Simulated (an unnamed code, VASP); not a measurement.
**PbS in VASP and in the unnamed code**

The input POSCAR:

```
PbS
1.0
    0.0000000000      2.9705683225      2.9705683225
    2.9705683225      0.0000000000      2.9705683225
    2.9705683225      2.9705683225      0.0000000000
Pb S
1 1
Direct
    0.0000000000      0.0000000000      0.0000000000
    0.5000000000      0.5000000000      0.5000000000
```

The input INCAR.step1:

```
PREC = Accurate
ENCUT = 520
EDIFF = 1E-5
ISMEAR = 0
SIGMA = 0.01
LREAL = F
LASPH = T
NELM = 100
ALGO = Normal
ISIF = 2
LWAVE = T
LCHARG = F
NBANDS = 17
GGA = PE
```

File INCAR.step2:

```
PREC = Accurate
ENCUT = 520
EDIFF = 1E-7
ISMEAR = 0
SIGMA = 0.01
LREAL = F
LASPH = T
NELM = 100
ALGO = Normal
ISIF = 2
LWAVE = F
LCHARG = F
GGA = PE
LHFCALC = T
AEXX = 1.0
ALDAC = 0.0
AGGAC = 0.0
PRECFOCK = Normal
NBANDS = 17
ISTART = 1
```

File KPOINTS:

```
Automatic mesh
0
Gamma
  4 4 4
```

Input for the unnamed code:

```yaml
crystal:
  lattice:
    - [0.0, 2.9705683225, 2.9705683225]
    - [2.9705683225, 0.0, 2.9705683225]
    - [2.9705683225, 2.9705683225, 0.0]
  atoms:
    - { symbol: Pb, position: [0.0, 0.0, 0.0] }
    - { symbol: S, position: [0.5, 0.5, 0.5] }
kpoints:
  mp_grid: { grid: [4, 4, 4] }
hamiltonian:
  xc: hf
scf:
  occupations: { method: fixed }
  n_extra_bands: 4
output:
  forces: true
  stress: true
  eigenvalues: true
```

Alike in both runs: task single point; functional HF; k mesh 4 × 4 × 4; no spin polarisation.

|  | VASP | unnamed code |
| --- | --- | --- |
| version | VASP 6.6.1 | unnamed code |
| potentials or method | VASP PAW PBE potentials, release 64 (Pb_d, S) | plane waves |
| plane-wave cutoff (eV) | 520 | 420 |
| occupations | gaussian, width 0.01 eV | fixed |
| valence electrons in the cell | 20 | 20 |

The unnamed code gave:

* gap on the k mesh at the Fermi level (eV): 5.35
* pressure (GPa): 7.9

What did VASP give for the same quantities?

gap on the k mesh at the Fermi level (eV): 5.52; pressure (GPa): 7.1.

VASP's potentials were made for PBE, not for HF. The unnamed code's warnings: stress exchange threshold loose, stress scf threshold loose.

The k mesh is coarse, so the values compare programs but aren't converged. Neither program's run includes spin-orbit coupling.

Run times:

- unnamed code: 6.5 s of wall time on 4 threads of an Arm Neoverse V2, started by `dft run input.yaml --threads 4 --pin off --max-ram 3686MiB --backend cpu --events-out ev --progress --plain --runs-dir out`.

Each time is that of a single run on a host shared with other jobs, which can slow it. A time includes anything else that the run computed. The unnamed code was a development build.
